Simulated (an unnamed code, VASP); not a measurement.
## Ge in VASP and in the unnamed code

```
CELL_PARAMETERS angstrom
4.02269 0.00000 0.00000
-2.01134 3.48375 0.00000
0.00000 0.00000 18.86852
ATOMIC_POSITIONS crystal
Ge 0.33333 0.66667 0.27476
Ge 0.66667 0.33333 0.23849
Ge 0.66667 0.33333 0.53626
Ge 0.00000 0.00000 0.50000
```

Alike in both runs: task single point; functional PBE; dispersion D3(BJ); k mesh 9 × 9 × 1; occupations gaussian, width 0.1 eV; no spin polarisation.

```csv
,VASP,unnamed code
version,VASP 6.6.1,unnamed code
potentials or method,"VASP PAW PBE potentials, release 64 (Ge_d)","scalar-relativistic, plane waves, PAW"
plane-wave cutoff (eV),520,420
valence electrons in the cell,56,56
```

|  | VASP | unnamed code | unnamed code less VASP |
| --- | --- | --- | --- |
| gap on the k mesh at the Fermi level (eV) | none | none | - |
| rms of the force components (eV/Å) | 0.041 | 0.041 | +0.0004 |

Atom by atom the forces differ by 0.001 eV/Å (rms over components). A gap of «none» marks a metal or a gap that the smearing closes.

Time and hardware:

|  | VASP | unnamed code |
| --- | --- | --- |
| wall time | not given | 4.9 s |
| run on | 1 core | 1 thread |
| processor | Intel Xeon 6975P-C (Granite Rapids) | Intel Xeon 6975P-C (Granite Rapids) |
| launch command | `mpirun -np 1 vasp_std > vasp.out` | `dft run input.yaml --threads 1 --pin off --max-ram 3072MiB --backend cpu --events-out ev --progress --plain --runs-dir out` |

Each time is that of a single run on a host shared with other jobs, which can slow it. A run may also have computed things that aren't shown. The unnamed code was a development build.
